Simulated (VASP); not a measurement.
# FeB2 (P6/mmm) in VASP: a series of runs

Runs on FeB2. Level: LDA. Tasks: electric field gradients, vibrations by perturbation theory.

Everything below comes from runs of VASP 6.6.1. Logs are shortened: lines on timing, memory, paths and dates and some standing lists are left out, and cuts for length are marked.

### 1 The cell of the first run

It takes space group P6/mmm (No. 191, hexagonal). The conventional cell has a = 3.032 Å, b = 3.032 Å, c = 2.563 Å, α = 90.00°, β = 90.00°, γ = 120.00°. Within 2.9 Å of Fe (site symmetry 6/mmm) lie 12 B at 2.17 Å and 2 Fe at 2.56 Å. B (site symmetry -6m2) has 3 B at 1.75 Å and 6 Fe at 2.17 Å within 2.3 Å.

### 2 Electric field gradients, LDA

Contents of INCAR:

```
SYSTEM = FeB2
PREC     = Accurate       ! precision mode
ENCUT    = 520            ! plane-wave cutoff, eV
EDIFF    = 1E-8           ! SCF threshold, eV
ISMEAR   = 0              ! smearing method
SIGMA    = 0.2            ! smearing width, eV
LREAL    = .FALSE.        ! projectors in reciprocal space
LASPH    = .TRUE.         ! aspherical terms in the spheres
NELM     = 60             ! most SCF steps
ALGO     = Normal         ! electronic algorithm
ISIF     = 2              ! what is computed and relaxed
LWAVE    = .FALSE.        ! write WAVECAR
LCHARG   = .FALSE.        ! write CHGCAR
GGA      = CA             ! functional
LEFG     = .TRUE.       
NBANDS   = 14             ! bands
```

Contents of KPOINTS:

```
regular mesh
0
G
  18 18 16
  0 0 0
```

Contents of POSCAR:

```
FeB2
1.0
    3.0321564543      0.0000000000      0.0000000000
   -1.5160782272      2.6259245177      0.0000000000
    0.0000000000      0.0000000000      2.5626696461
Fe B
1 2
Direct
    0.0000000000      0.0000000000      0.0000000000
    0.3333333333      0.6666666667      0.5000000000
    0.6666666667      0.3333333333      0.5000000000
```

Potentials or basis: VASP PAW LDA potentials, release 64 (Fe, B).

Run with:

```bash
$ cat potpaw_LDA.64/Fe/POTCAR potpaw_LDA.64/B/POTCAR > POTCAR
$ mpirun -np 1 vasp_std > vasp.out
```

OUTCAR:

```text
SYSTEM = FeB2
   PREC = Accurate
   ENCUT = 520
   EDIFF = 1E-8
   ISMEAR = 0
   LREAL = .FALSE.
   LASPH = .TRUE.
   NELM = 60
   ISIF = 2
   GGA = CA

 ion  position               nearest neighbor table
   1  0.000  0.000  0.000-   2 2.17   3 2.17   2 2.17   3 2.17   3 2.17   3 2.17   2 2.17   2 2.17
                             3 2.17   3 2.17   2 2.17   2 2.17
   2  0.333  0.667  0.500-   3 1.75   3 1.75   3 1.75   1 2.17   1 2.17   1 2.17   1 2.17   1 2.17
                             1 2.17
   3  0.667  0.333  0.500-   2 1.75   2 1.75   2 1.75   1 2.17   1 2.17   1 2.17   1 2.17   1 2.17
                             1 2.17

  LATTYP: Found a hexagonal cell.
 ALAT       =     3.0321564543
 C/A-ratio  =     0.8451640556

  Lattice vectors:

 A1 = (   3.0321564543,   0.0000000000,   0.0000000000)
 A2 = (  -1.5160782272,   2.6259245177,   0.0000000000)
 A3 = (   0.0000000000,   0.0000000000,   2.5626696461)

Analysis of symmetry for initial positions (statically):
=====================================================================
 Subroutine PRICEL returns:
 Original cell was already a primitive cell.

 Routine SETGRP: Setting up the symmetry group for a
 hexagonal supercell.

 Subroutine GETGRP returns: Found 24 space group operations
 (whereof 24 operations were pure point group operations)
 out of a pool of 24 trial point group operations.

The static configuration has the point symmetry D_6h.

Analysis of symmetry for dynamics (positions and initial velocities):
=====================================================================
 Subroutine PRICEL returns:
 Original cell was already a primitive cell.

 Routine SETGRP: Setting up the symmetry group for a
 hexagonal supercell.

 Subroutine GETGRP returns: Found 24 space group operations
 (whereof 24 operations were pure point group operations)
 out of a pool of 24 trial point group operations.

The dynamic configuration has the point symmetry D_6h.

 Subroutine INISYM returns: Found 24 space group operations
 (whereof 24 operations are pure point group operations),
 and found     1 'primitive' translations

----------------------------------------------------------------------------------------

                                     Primitive cell

  volume of cell :      20.4045

  direct lattice vectors                    reciprocal lattice vectors
     3.032156454  0.000000000  0.000000000     0.329798286  0.190409129  0.000000000
    -1.516078227  2.625924518  0.000000000     0.000000000  0.380818258  0.000000000
     0.000000000  0.000000000  2.562669646     0.000000000  0.000000000  0.390218069

  length of vectors
     3.032156454  3.032156454  2.562669646     0.380818258  0.380818258  0.390218069

  position of ions in fractional coordinates (direct lattice)
     0.000000000  0.000000000  0.000000000
     0.333333333  0.666666667  0.500000000
     0.666666667  0.333333333  0.500000000

  ion indices of the primitive-cell ions
   primitive index   ion index
                 1           1
                 2           2
                 3           3

----------------------------------------------------------------------------------------

 KPOINTS: regular mesh

Automatic generation of k-mesh.
 Grid dimensions read from file:
 generate k-points for:   18   18   16

 Generating k-lattice:

  Cartesian coordinates                     Fractional coordinates (reciprocal lattice)
     0.018322127  0.010578285  0.000000000     0.055555556 -0.000000000  0.000000000
     0.000000000  0.021156570  0.000000000     0.000000000  0.055555556  0.000000000
     0.000000000  0.000000000  0.024388629     0.000000000  0.000000000  0.062500000

  Length of vectors
     0.021156570  0.021156570  0.024388629

[... 42 lines left out ...]
   NGXF,Y,Z  is equivalent  to a cutoff of  26.32, 26.32, 25.95 a.u.
 SYSTEM =  FeB2
   PREC   = accura    normal or accurate (medium, high low for compatibility)
   ISTART =      0    job   : 0-new  1-cont  2-samecut
   ICHARG =      2    charge: 1-file 2-atom 10-const
   ISPIN  =      1    spin polarized calculation?
   LNONCOLLINEAR =      F non collinear calculations
   LSORBIT =      F    spin-orbit coupling
   LASPH  =      T    aspherical Exc in radial PAW
   ENCUT  =  520.0 eV  38.22 Ry    6.18 a.u.   5.64  5.64  4.76*2*pi/ulx,y,z
   NELM   =     60;   NELMIN=  2; NELMDL= -5     # of ELM steps
   EDIFF  = 0.1E-07   stopping-criterion for ELM
   LREAL  =      F    real-space projection
   EDIFFG = 0.1E-06   stopping-criterion for IOM
   NSW    =      0    number of steps for IOM
   IBRION =     -1    ionic relax: 0-MD 1-quasi-New 2-CG
   NFREE  =      0    steps in history (QN), initial steepest desc. (CG)
   ISIF   =      2    stress and relaxation
   ISYM   =      2    0-nonsym 1-usesym 2-fastsym
   POTIM  = 0.5000    time-step for ionic-motion
   TEBEG  =    0.0;   TEEND  =   0.0 temperature during run
   PSTRESS=    0.0 pullay stress
   NELECT =      14.0000    total number of electrons
   NUPDOWN=      -1.0000    fix difference up-down
   EMIN   =  10.00;   EMAX   =-10.00  energy-range for DOS
   EFERMI =   0.00;   METHOD = LEGACY
   ISMEAR =     0;   SIGMA  =   0.20  broadening in eV -4-tet -1-fermi 0-gaus
   EFERMI_NEDOS =   21; number of points for ismear=-14 and -15
   IALGO  =     38    algorithm
   IMIX   =      4    mixing-type and parameters
     AMIX     =   0.40;   BMIX     =  1.00
     AMIX_MAG =   1.60;   BMIX_MAG =  1.00
  volume/ion in A,a.u.               =       6.80        45.90
  Fermi-wavevector in a.u.,A,eV,Ry     =   1.443916  2.728606 28.366709  2.084894
  Thomas-Fermi vector in A             =   2.562270
   LORBIT       =      0    0 simple, 1 ext, 2 COOP (PROOUT), +10 PAW based schemes
   GGA     = CA    functional components
   LHFCALC =     F    Hartree Fock is set to
   AEXX    =    0.0000 exact exchange contribution
   IVDW    =     0    specifies the selected vdW correction
   LEPSILON=     F    determine dielectric tensor
   LRPA    =     F    only Hartree local field effects (RPA)
 non-spin polarized calculation
 Gauss-broadening in eV      SIGMA  =   0.20
  energy-cutoff  :      520.00
  volume of cell :       20.40
 maximum number of plane-waves:       573
 NGX is ok and might be reduce to    24

 number of electron      13.9999998 magnetization

 Free energy of the ion-electron system (eV)
  ---------------------------------------------------
  ext. energy  EPLUGINS =         0.00000000
  ---------------------------------------------------
  free energy    TOTEN  =       -24.69684171 eV

  energy without entropy =      -24.65424586  energy(sigma->0) =      -24.67554379

 E-fermi :   9.6488     XC(G=0): -13.8179

 val. band max:        9.6407768356   @ k =   0.1667   0.1111   0.1875
 cond. band min:       9.6493600711   @ k =   0.3889   0.1111   0.1875
 fundamental gap:      0.0085832354
 Fermi energy:         9.6488415577

 k-point     1 :       0.0000    0.0000    0.0000
  band No.  band energies     occupation
      1      -6.1799      2.00000
      2       4.1640      2.00000
      3       4.1640      2.00000
      4       5.6853      2.00000
      5       8.6094      2.00000
      6       8.6094      2.00000
      7       9.8735      0.11221
      8      12.2988      0.00000
      9      12.2988      0.00000
     10      13.1194      0.00000
     11      13.1194      0.00000
     12      14.8627      0.00000
     13      20.6296      0.00000
     14      21.9337      0.00000
[... 377 lines left out ...]
      1      -2.6325      2.00000
      2      -0.9782      2.00000
      3       3.0384      2.00000
      4       6.1823      2.00000
      5       6.7677      2.00000
      6       8.2480      2.00000
      7       8.5445      2.00000
      8       8.7894      2.00000
      9      15.2045      0.00000
     10      16.4026      0.00000
     11      16.5301      0.00000
     12      19.8486      0.00000
     13      22.4338      0.00000
     14      23.8007      0.00000

 [... further k-points ...]
[... 5 lines left out ...]
  --------------------------------------------------------------------------------------
  -------------------------------------------------------------------------------------
  Total        0.2021924      0.2021924      0.1970987     -0.0000000      0.0000000     -0.0000000
  in kB       15.8762844     15.8762844     15.4763261     -0.0000000      0.0000000     -0.0000000
  external PRESSURE =      15.7429650 kB  Pullay stress =       0.0000000 kB

 VOLUME and BASIS-vectors are now :
 -----------------------------------------------------------------------------
  energy-cutoff  :      520.00
  volume of cell :       20.40
      direct lattice vectors                 reciprocal lattice vectors
     3.032156454  0.000000000  0.000000000     0.329798286  0.190409129  0.000000000
    -1.516078227  2.625924518  0.000000000     0.000000000  0.380818258  0.000000000
     0.000000000  0.000000000  2.562669646     0.000000000  0.000000000  0.390218069

 POSITION                                       TOTAL-FORCE (eV/Angst)
 -----------------------------------------------------------------------------------
      0.00000      0.00000      0.00000        -0.000000      0.000000      0.000000
     -0.00000      1.75062      1.28133         0.000000      0.000000      0.000000
      1.51608      0.87531      1.28133        -0.000000      0.000000      0.000000
 -----------------------------------------------------------------------------------
    total drift:                               -0.000000      0.000000      0.000000

  FREE ENERGIE OF THE ION-ELECTRON SYSTEM (eV)
  ---------------------------------------------------
  free  energy   TOTEN  =       -24.6968417082 eV

  energy  without entropy=      -24.6542458630  energy(sigma->0) =      -24.67554379

 Electric field gradients (V/A^2)
---------------------------------------------------------------------
 ion       V_xx      V_yy      V_zz      V_xy      V_xz      V_yz
---------------------------------------------------------------------
   1     -18.609   -18.610    37.219    -0.000     0.000     0.000
   2      -4.841    -4.842     9.683    -0.000     0.000    -0.000
   3      -4.841    -4.842     9.683    -0.000     0.000     0.000
---------------------------------------------------------------------

 Electric field gradients after diagonalization (V/A^2)
 (convention: |V_zz| > |V_xx| > |V_yy|)
----------------------------------------------------------------------
 ion       V_xx      V_yy      V_zz     asymmetry (V_yy - V_xx)/ V_zz
----------------------------------------------------------------------
   1     -18.610   -18.609    37.219       0.000
   2      -4.842    -4.841     9.683       0.000
   3      -4.842    -4.841     9.683       0.000
----------------------------------------------------------------------

           NMR quadrupolar parameters

 Cq : quadrupolar parameter    Cq=e*Q*V_zz/h
 eta: asymmetry parameters     (V_yy - V_xx)/ V_zz
 Q  : nuclear electric quadrupole moment in mb (millibarn)
----------------------------------------------------------------------
 ion       Cq(MHz)       eta       Q (mb)
----------------------------------------------------------------------
   1       0.090       0.000       1.000
   2       0.023       0.000       1.000
   3       0.023       0.000       1.000
----------------------------------------------------------------------
```

It took 2.2 min on 1 thread of Intel Xeon 8259CL, shared host; peak memory 0.21 GiB.

Results:

```yaml
Free_energy: -24.6968 eV
Pressure: 1.6 GPa
Band_gap_on_the_k_mesh: zero (bands 7 and 8 overlap by 2.40 eV)
Largest_electric_field_gradient_by_atom: Fe +37.2; B +9.7 V/Å²
```

Electric field gradients, principal values (V/Å²):
| atom | least | middle | greatest (by size) |
| --- | --- | --- | --- |
| 1 Fe | -18.609 | -18.610 | 37.219 |
| 2 B | -4.841 | -4.842 | 9.683 |
| 3 B | -4.841 | -4.842 | 9.683 |

Caveat: without QUAD_EFG the Cq values of the log hold for a quadrupole moment of 1 mb, not for the nuclei; the run has no spin polarisation. Spin polarisation is off, so any magnetic state and its effect on volume and gap are missing.

### 3 Vibrations by perturbation theory, LDA

Contents of INCAR:

```
PREC = Accurate
ENCUT = 520
EDIFF = 1E-8
ISMEAR = 0
SIGMA = 0.2
LREAL = False
LASPH = True
NELM = 100
ALGO = Normal
ISIF = 2
LWAVE = False
LCHARG = False
GGA = CA
NBANDS = 14
IBRION = 8
NSW = 1
```

Contents of KPOINTS:

```
regular mesh
0
Gamma
  18 18 16
```

POSCAR is that of step 2.

Potentials or basis: VASP PAW LDA potentials, release 64 (Fe, B).

Run with:

```bash
$ cat potpaw_LDA.64/Fe/POTCAR potpaw_LDA.64/B/POTCAR > POTCAR
$ mpirun -np 1 vasp_std > vasp.out
```

OUTCAR:

```text
PREC = Accurate
   ENCUT = 520
   EDIFF = 1E-8
   ISMEAR = 0
   LREAL = False
   LASPH = True
   NELM = 100
   ISIF = 2
   GGA = CA
   IBRION = 8
   NSW = 1

 ion  position               nearest neighbor table
   1  0.000  0.000  0.000-   2 2.17   3 2.17   2 2.17   3 2.17   3 2.17   3 2.17   2 2.17   2 2.17
                             3 2.17   3 2.17   2 2.17   2 2.17
   2  0.333  0.667  0.500-   3 1.75   3 1.75   3 1.75   1 2.17   1 2.17   1 2.17   1 2.17   1 2.17
                             1 2.17
   3  0.667  0.333  0.500-   2 1.75   2 1.75   2 1.75   1 2.17   1 2.17   1 2.17   1 2.17   1 2.17
                             1 2.17

  LATTYP: Found a hexagonal cell.
 ALAT       =     3.0321564543
 C/A-ratio  =     0.8451640556

  Lattice vectors:

 A1 = (   3.0321564543,   0.0000000000,   0.0000000000)
 A2 = (  -1.5160782272,   2.6259245177,   0.0000000000)
 A3 = (   0.0000000000,   0.0000000000,   2.5626696461)
[... 668 lines left out ...]
  x    -0.00000     0.00000    -0.00000     0.65692     0.00000     0.00000
  y     0.65692    -0.65692     0.00000     0.00000     0.00000     0.00000
  z     0.00000     0.00000     0.00000     0.00000    -0.00000     0.00000

 SECOND DERIVATIVES (NOT SYMMETRIZED)
 ------------------------------------
               1X          1Y          1Z          2X          2Y          2Z          3X          3Y          3Z
  1X    -9.077312    0.000000    0.000000    4.538656   -0.000000    0.000000    4.538656   -0.000000    0.000000
  1Y     0.000000   -9.077312    0.000000   -0.000000    4.538656    0.000000   -0.000000    4.538656    0.000000
  1Z    -0.000000    0.000000   -4.831311    0.000000   -0.000000    2.415656    0.000000   -0.000000    2.415656
  2X     4.494274   -0.000000    0.000000  -14.496485    0.000000    0.000000   10.002211   -0.000000    0.000000
  2Y    -0.000000    4.494274    0.000000    0.000000  -14.496485    0.000000   -0.000000   10.002211    0.000000
  2Z     0.000000    0.000000    2.424750    0.000000    0.000000   -6.895910    0.000000   -0.000000    4.471160
  3X     4.494274   -0.000000    0.000000   10.002211   -0.000000    0.000000  -14.496485    0.000000    0.000000
  3Y    -0.000000    4.494274    0.000000   -0.000000   10.002211    0.000000    0.000000  -14.496485    0.000000
  3Z     0.000000    0.000000    2.424750    0.000000   -0.000000    4.471160    0.000000    0.000000   -6.895910

 Eigenvectors and eigenvalues of the dynamical matrix
 ----------------------------------------------------

   1 f  =   23.533649 THz   147.866279 2PiTHz  784.998040 cm-1    97.327309 meV
             X         Y         Z           dx          dy          dz
      0.000000  0.000000  0.000000    -0.000000    0.000000   -0.000000
     -0.000000  1.750616  1.281335    -0.361059    0.607977    0.000000
      1.516078  0.875308  1.281335     0.361059   -0.607977   -0.000000
[... 43 lines left out ...]
   9 f/i=    0.026257 THz     0.164977 2PiTHz    0.875838 cm-1     0.108590 meV
             X         Y         Z           dx          dy          dz
      0.000000  0.000000  0.000000    -0.191991   -0.825863    0.000000
     -0.000000  1.750616  1.281335    -0.084889   -0.365155    0.000000
      1.516078  0.875308  1.281335    -0.084889   -0.365155    0.000000

--------------------------------------------------------------------------------------------------------

 ELASTIC MODULI CONTR FROM IONIC RELAXATION (kBar)
 Direction    XX          YY          ZZ          XY          YZ          ZX
 --------------------------------------------------------------------------------
 XX          -2.7663      2.7663     -0.0000      0.0000      0.0000      0.0000
 YY           2.7663     -2.7663     -0.0000      0.0000     -0.0000      0.0000
 ZZ          -0.0000     -0.0000     -0.0000      0.0000     -0.0000      0.0000
 XY           0.0000      0.0000      0.0000     -2.7663      0.0000      0.0000
 YZ           0.0000     -0.0000     -0.0000      0.0000     -0.0000      0.0000
 ZX           0.0000      0.0000      0.0000      0.0000      0.0000      0.0000
 --------------------------------------------------------------------------------
```

OSZICAR:

```text
N       E                     dE             d eps       ncg     rms          rms(c)
DAV:   1     0.440583778625E+02    0.44058E+02   -0.68157E+03  9876   0.118E+03
DAV:   2    -0.259926603810E+02   -0.70051E+02   -0.61627E+02  9972   0.218E+02
DAV:   3    -0.290150657411E+02   -0.30224E+01   -0.28712E+01 11760   0.495E+01
DAV:   4    -0.290508993407E+02   -0.35834E-01   -0.35771E-01 10394   0.499E+00
[... 69 lines left out ...]
RMM:   4    -0.384680696256E-01   -0.33418E-03   -0.18690E-04 23075   0.942E-02    0.959E-03
RMM:   5    -0.385148303575E-01   -0.46761E-04   -0.22804E-05 24255   0.272E-02    0.339E-03
RMM:   6    -0.384811055525E-01    0.33725E-04   -0.11901E-06 23236   0.895E-03    0.667E-04
RMM:   7    -0.384841660121E-01   -0.30605E-05   -0.16733E-07 24342   0.270E-03    0.398E-04
RMM:   8    -0.384841686664E-01   -0.26543E-08   -0.13976E-08 21893   0.664E-04    0.241E-04
 Linear response finished
```

Wall time 22 min (1 thread of Intel Xeon 8259CL, shared host); peak memory 1.1 GiB.

Results:

```yaml
Highest_phonon_frequency_at_Γ: 785 cm⁻¹
```

Phonon frequencies in cm⁻¹ (negative: imaginary):
```csv
q point,frequencies
"(0.000, 0.000, 0.000)",-1 -1 0 291 397 397 535 785 785
```

Caveat: the cell stands under pressure or tension, which shifts response properties; the run has no spin polarisation. Spin polarisation is off, so any magnetic state and its effect on volume and gap are missing.
